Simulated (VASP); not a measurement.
# CaO (I4/mmm) in VASP: single point with HSE06

Aim: the single point of CaO with HSE06.

Everything below comes from runs of VASP 6.6.1. Logs are shortened: lines on timing, memory, paths and dates and some standing lists are left out, and cuts for length are marked.

## 1. The cell of the first run

The structure is tetragonal, space group I4/mmm (No. 139). Conventional cell: a = 3.391 Å, b = 3.391 Å, c = 4.771 Å, α = 90.00°, β = 90.00°, γ = 90.00°. Within 3.2 Å of Ca (site symmetry 4/mmm) lie 6 O at 2.39 to 2.40 Å. O (site symmetry 4/mmm) has 6 Ca at 2.39 to 2.40 Å within 3.2 Å.

## 2. Single point, HSE06 (uniaxial z strain -0.5%)

The input, POSCAR:

```
CaO
1.0
    0.0000000000      2.3975501265      2.3855623759
    2.3975501265      0.0000000000      2.3855623759
    2.3975501265      2.3975501265      0.0000000000
Ca O
1 1
Direct
    0.0000000000      0.0000000000      0.0000000000
    0.5000000000      0.5000000000      0.5000000000
```

The input, INCAR.step1:

```
SYSTEM = CaO
PREC = Accurate
ENCUT = 520
EDIFF = 1E-5
ISMEAR = 0
SIGMA = 0.01
LREAL = .FALSE.
LASPH = .TRUE.
NELM = 60
ALGO = Normal
ISIF = 2
LWAVE = .TRUE.
LCHARG = .FALSE.
NBANDS = 15
GGA = PE
```

The input, INCAR.step2:

```
SYSTEM = CaO
PREC = Accurate
ENCUT = 520
EDIFF = 1E-6
ISMEAR = 0
SIGMA = 0.01
LREAL = .FALSE.
LASPH = .TRUE.
NELM = 60
ALGO = Normal
ISIF = 2
LWAVE = .FALSE.
LCHARG = .FALSE.
GGA = PE
LHFCALC = .TRUE.
HFSCREEN = 0.2079
PRECFOCK = Normal
NBANDS = 15
ISTART = 1
```

The input, KPOINTS:

```
regular mesh
0
G
  6 6 6
  0 0 0
```

Potentials or basis: VASP PAW PBE potentials, release 64 (Ca_sv, O).

Launch:

```console
cat potpaw_PBE.64/Ca_sv/POTCAR potpaw_PBE.64/O/POTCAR > POTCAR
cp INCAR.step1 INCAR
mpirun -np 1 vasp_std > vasp.out
cp INCAR.step2 INCAR
mpirun -np 1 vasp_std > vasp.out
```

OUTCAR:

```text
SYSTEM = CaO
   PREC = Accurate
   ENCUT = 520
   EDIFF = 1E-6
   ISMEAR = 0
   LREAL = .FALSE.
   LASPH = .TRUE.
   NELM = 60
   ISIF = 2
   GGA = PE
   LHFCALC = .TRUE.
   HFSCREEN = 0.2079
   PRECFOCK = Normal
   ISTART = 1

 ion  position               nearest neighbor table
   1  0.000  0.000  0.000-   2 2.39   2 2.39   2 2.40   2 2.40   2 2.40   2 2.40
   2  0.500  0.500  0.500-   1 2.39   1 2.39   1 2.40   1 2.40   1 2.40   1 2.40

  LATTYP: Found a body centered tetragonal cell.
 ALAT       =     3.3906479054
 C/A-ratio  =     1.4071424946

  Lattice vectors:

 A1 = (   0.0000000000,  -2.3975501265,  -2.3855623759)
 A2 = (   0.0000000000,   2.3975501265,  -2.3855623759)
 A3 = (   2.3975501265,   0.0000000000,   2.3855623759)

Analysis of symmetry for initial positions (statically):
=====================================================================
 Subroutine PRICEL returns:
 Original cell was already a primitive cell.

 Routine SETGRP: Setting up the symmetry group for a
 body centered tetragonal supercell.

 Subroutine GETGRP returns: Found 16 space group operations
 (whereof 16 operations were pure point group operations)
 out of a pool of 16 trial point group operations.

The static configuration has the point symmetry D_4h.

Analysis of symmetry for dynamics (positions and initial velocities):
=====================================================================
 Subroutine PRICEL returns:
 Original cell was already a primitive cell.

 Routine SETGRP: Setting up the symmetry group for a
 body centered tetragonal supercell.

 Subroutine GETGRP returns: Found 16 space group operations
 (whereof 16 operations were pure point group operations)
 out of a pool of 16 trial point group operations.

The dynamic configuration has the point symmetry D_4h.

 Subroutine INISYM returns: Found 16 space group operations
 (whereof 16 operations are pure point group operations),
 and found     1 'primitive' translations

----------------------------------------------------------------------------------------

                                     Primitive cell

  volume of cell :      27.4256

  direct lattice vectors                    reciprocal lattice vectors
     0.000000000  2.397550127  2.385562376    -0.208546213  0.208546213  0.209594184
     2.397550127  0.000000000  2.385562376     0.208546213 -0.208546213  0.209594184
     2.397550127  2.397550127  0.000000000     0.208546213  0.208546213 -0.209594184

  length of vectors
     3.382181908  3.382181908  3.390647905     0.361818695  0.361818695  0.361818695

  position of ions in fractional coordinates (direct lattice)
     0.000000000  0.000000000  0.000000000
     0.500000000  0.500000000  0.500000000

  ion indices of the primitive-cell ions
   primitive index   ion index
                 1           1
                 2           2

----------------------------------------------------------------------------------------

 KPOINTS: regular mesh

Automatic generation of k-mesh.
 Grid dimensions read from file:
 generate k-points for:    6    6    6

 Generating k-lattice:

  Cartesian coordinates                     Fractional coordinates (reciprocal lattice)
    -0.034757702  0.034757702  0.034932364     0.166666667  0.000000000  0.000000000
     0.034757702 -0.034757702  0.034932364     0.000000000  0.166666667  0.000000000
     0.034757702  0.034757702 -0.034932364    -0.000000000 -0.000000000  0.166666667

  Length of vectors
     0.060303116  0.060303116  0.060303116

  Shift w.r.t. Gamma in fractional coordinates (k-lattice)
     0.000000000  0.000000000  0.000000000

 Subroutine IBZKPT returns following result:
 ===========================================

 Found     30 irreducible k-points:

 Following reciprocal coordinates:
            Coordinates               Weight
  0.000000  0.000000  0.000000      1.000000
  0.166667  0.000000  0.000000      8.000000
  0.333333  0.000000  0.000000      8.000000
  0.500000  0.000000  0.000000      4.000000
  0.166667  0.166667  0.000000      2.000000
  0.333333  0.166667  0.000000      8.000000
[... 16 lines left out ...]
  0.333333  0.000000  0.333333      4.000000
  0.500000  0.000000  0.333333     16.000000
 [... further k-points ...]
   k-points           NKPTS =     30   k-points in BZ     NKDIM =    216   number of bands    NBANDS=     15
   number of dos      NEDOS =    301   number of ions     NIONS =      2
   total plane-waves  NPLWV =  21952
   dimension x,y,z NGX =    28 NGY =   28 NGZ =   28
   dimension x,y,z NGXF=    56 NGYF=   56 NGZF=   56
   ions per type =               1   1
   NGX,Y,Z   is equivalent  to a cutoff of  13.76, 13.76, 13.73 a.u.
   NGXF,Y,Z  is equivalent  to a cutoff of  27.53, 27.53, 27.46 a.u.
 SYSTEM =  CaO
   PREC   = accura    normal or accurate (medium, high low for compatibility)
   ISTART =      1    job   : 0-new  1-cont  2-samecut
   ICHARG =      0    charge: 1-file 2-atom 10-const
   ISPIN  =      1    spin polarized calculation?
   LNONCOLLINEAR =      F non collinear calculations
   LSORBIT =      F    spin-orbit coupling
   LASPH  =      T    aspherical Exc in radial PAW
   ENCUT  =  520.0 eV  38.22 Ry    6.18 a.u.   6.29  6.29  6.30*2*pi/ulx,y,z
   NELM   =     60;   NELMIN=  2; NELMDL=  0     # of ELM steps
   EDIFF  = 0.1E-05   stopping-criterion for ELM
   LREAL  =      F    real-space projection
   EDIFFG = 0.1E-04   stopping-criterion for IOM
   NSW    =      0    number of steps for IOM
   IBRION =     -1    ionic relax: 0-MD 1-quasi-New 2-CG
   NFREE  =      0    steps in history (QN), initial steepest desc. (CG)
   ISIF   =      2    stress and relaxation
   ISYM   =      3    0-nonsym 1-usesym 2-fastsym
   POTIM  = 0.5000    time-step for ionic-motion
   TEBEG  =    0.0;   TEEND  =   0.0 temperature during run
   PSTRESS=    0.0 pullay stress
   NELECT =      16.0000    total number of electrons
   NUPDOWN=      -1.0000    fix difference up-down
   EMIN   =  10.00;   EMAX   =-10.00  energy-range for DOS
   EFERMI =   0.00;   METHOD = LEGACY
   ISMEAR =     0;   SIGMA  =   0.01  broadening in eV -4-tet -1-fermi 0-gaus
   EFERMI_NEDOS =   21; number of points for ismear=-14 and -15
   IALGO  =     38    algorithm
   IMIX   =      1    mixing-type and parameters
     AMIX     =   0.40;   BMIX     =  1.00
     AMIX_MAG =   1.60;   BMIX_MAG =  1.00
  volume/ion in A,a.u.               =      13.71        92.54
  Fermi-wavevector in a.u.,A,eV,Ry     =   1.367927  2.585006 25.459534  1.871223
  Thomas-Fermi vector in A             =   2.493936
   LORBIT       =      0    0 simple, 1 ext, 2 COOP (PROOUT), +10 PAW based schemes
   GGA     = PE    functional components
   LHFCALC =     T    Hartree Fock is set to
   PRECFOCK=normal    Normal, Fast or Accurate (Low or Medium for compatibility)
   ENCUT4O =  -1.0   cutoff for four orbital integrals eV
   NKREDX  =     1    reduce k-point grid by
   NKREDY  =     1    reduce k-point grid by
   NKREDZ  =     1    reduce k-point grid by
   AEXX    =    0.2500 exact exchange contribution
   HFSCREEN=    0.2079 screening length (either q_TF or 0.3 A-1)
   HFSCREENC=   0.2079 screening length for correlation (either q_TF or 0.3 A-1)
   ENCUTFOCK=  -1.0 apply spherical cutoff to Coloumb kernel
   IVDW    =     0    specifies the selected vdW correction
   LEPSILON=     F    determine dielectric tensor
   LRPA    =     F    only Hartree local field effects (RPA)
 non-spin polarized calculation
 Gauss-broadening in eV      SIGMA  =   0.01
  energy-cutoff  :      520.00
  volume of cell :       27.43
 maximum number of plane-waves:       754
 NGX is ok and might be reduce to    28

 number of electron      15.9999997 magnetization

 Free energy of the ion-electron system (eV)
  ---------------------------------------------------
  ext. energy  EPLUGINS =         0.00000000
  ---------------------------------------------------
  free energy    TOTEN  =       -14.87591493 eV

  energy without entropy =      -14.87591493  energy(sigma->0) =      -14.87591493

 E-fermi :   1.4182     XC(G=0):  -8.6625

 val. band max:        1.3616306107   @ k =   0.0000   0.0000   0.0000
 cond. band min:       6.6379479343   @ k =   0.5000   0.5000   0.0000
 fundamental gap:      5.2763173237
 Fermi energy:         1.4182427707

 k-point     1 :       0.0000    0.0000    0.0000
  band No.  band energies     occupation
      1     -38.7798      2.00000
      2     -18.0611      2.00000
      3     -18.0611      2.00000
      4     -18.0589      2.00000
      5     -15.7083      2.00000
      6       1.3530      2.00000
      7       1.3530      2.00000
      8       1.3616      2.00000
      9       7.6831      0.00000
     10       9.5643      0.00000
     11       9.5643      0.00000
     12       9.6016      0.00000
     13      11.2019      0.00000
     14      11.2525      0.00000
     15      18.1169      0.00000

 k-point     2 :       0.1667    0.0000    0.0000
  band No.  band energies     occupation
      1     -38.7520      2.00000
      2     -18.5091      2.00000
      3     -18.0749      2.00000
      4     -18.0719      2.00000
      5     -15.2334      2.00000
      6       0.4601      2.00000
      7       0.9870      2.00000
      8       0.9903      2.00000
      9       8.8440      0.00000
     10       9.5000      0.00000
     11      10.0816      0.00000
     12      10.0996      0.00000
     13      11.8916      0.00000
     14      11.9468      0.00000
     15      19.2310      0.00000

 k-point     3 :       0.3333    0.0000    0.0000
  band No.  band energies     occupation
      1     -38.6957      2.00000
      2     -19.1513      2.00000
      3     -18.1022      2.00000
      4     -18.0963      2.00000
      5     -14.5335      2.00000
      6      -0.9121      2.00000
      7       0.3513      2.00000
      8       0.3526      2.00000
      9       9.8217      0.00000
     10      10.8688      0.00000
     11      11.2920      0.00000
     12      11.2950      0.00000
     13      13.3541      0.00000
     14      13.4146      0.00000
     15      18.9242      0.00000

 k-point     4 :       0.5000    0.0000    0.0000
  band No.  band energies     occupation
      1     -38.6673      2.00000
      2     -19.4116      2.00000
      3     -18.1157      2.00000
      4     -18.1083      2.00000
      5     -14.2406      2.00000
      6      -1.4918      2.00000
      7       0.0679      2.00000
      8       0.0714      2.00000
      9      10.4578      0.00000
     10      11.5189      0.00000
     11      12.0216      0.00000
     12      12.0260      0.00000
     13      14.2879      0.00000
     14      14.3422      0.00000
     15      18.0480      0.00000
[... 307 lines left out ...]
 k-point    22 :      -0.3333    0.5000    0.1667
  band No.  band energies     occupation
      1     -38.6324      2.00000
      2     -18.6208      2.00000
      3     -18.5329      2.00000
      4     -18.4184      2.00000
      5     -15.0642      2.00000
      6       0.0494      2.00000
      7       0.1897      2.00000
      8       0.4822      2.00000
      9       8.1331      0.00000
     10      11.1112      0.00000
     11      11.9566      0.00000
     12      13.3900      0.00000
     13      13.4660      0.00000
     14      16.5915      0.00000
     15      17.1161      0.00000

 k-point    23 :       0.3333    0.0000    0.3333
  band No.  band energies     occupation
      1     -38.6707      2.00000
      2     -18.7766      2.00000
      3     -18.2478      2.00000
      4     -18.2444      2.00000
      5     -15.1258      2.00000
      6      -0.4948      2.00000
      7       0.9620      2.00000
      8       0.9698      2.00000
      9       7.2007      0.00000
     10      10.6594      0.00000
     11      12.1978      0.00000
     12      12.5856      0.00000
     13      12.5925      0.00000
     14      14.2164      0.00000
     15      19.7665      0.00000

 k-point    24 :       0.5000    0.0000    0.3333
  band No.  band energies     occupation
      1     -38.6431      2.00000
      2     -18.8041      2.00000
      3     -18.4127      2.00000
      4     -18.2598      2.00000
      5     -15.0912      2.00000
      6      -0.2549      2.00000
      7       0.4454      2.00000
      8       0.7134      2.00000
      9       7.5730      0.00000
     10      11.6162      0.00000
     11      12.4371      0.00000
     12      12.8666      0.00000
     13      13.0939      0.00000
     14      15.2693      0.00000
     15      17.6540      0.00000

 [... further k-points ...]
[... 5 lines left out ...]
  --------------------------------------------------------------------------------------
  -------------------------------------------------------------------------------------
  Total        0.2168983      0.2168983      0.3677078      0.0000000      0.0000000      0.0000000
  in kB       12.6709888     12.6709888     21.4811369      0.0000000      0.0000000      0.0000000
  external PRESSURE =      15.6077048 kB  Pullay stress =       0.0000000 kB

 VOLUME and BASIS-vectors are now :
 -----------------------------------------------------------------------------
  energy-cutoff  :      520.00
  volume of cell :       27.43
      direct lattice vectors                 reciprocal lattice vectors
     0.000000000  2.397550127  2.385562376    -0.208546213  0.208546213  0.209594184
     2.397550127  0.000000000  2.385562376     0.208546213 -0.208546213  0.209594184
     2.397550127  2.397550127  0.000000000     0.208546213  0.208546213 -0.209594184

 POSITION                                       TOTAL-FORCE (eV/Angst)
 -----------------------------------------------------------------------------------
      0.00000      0.00000      0.00000         0.000000      0.000000     -0.000000
      2.39755      2.39755      2.38556         0.000000      0.000000      0.000000
 -----------------------------------------------------------------------------------
    total drift:                                0.000000      0.000000     -0.000000

  FREE ENERGIE OF THE ION-ELECTRON SYSTEM (eV)
  ---------------------------------------------------
  free  energy   TOTEN  =       -14.8759149251 eV

  energy  without entropy=      -14.8759149251  energy(sigma->0) =      -14.87591493
```

It took 1.6 h on 1 thread of Intel Xeon 8259CL, shared host; peak memory 0.28 GiB.

Results:

- Free energy: -14.8759 eV
- Pressure: 1.6 GPa
- Band gap on the k mesh: 5.28 eV (least direct gap 5.71 eV)

Stress tensor (GPa, compression positive):
```
1.27 0.00 0.00
0.00 1.27 0.00
0.00 0.00 2.15
```

Caveat: the cell differs from its parent crystal (uniaxial z strain -0.5%); the PAW data sets were made with another functional, which shifts forces and pressure a little. A k mesh can miss the band edges.
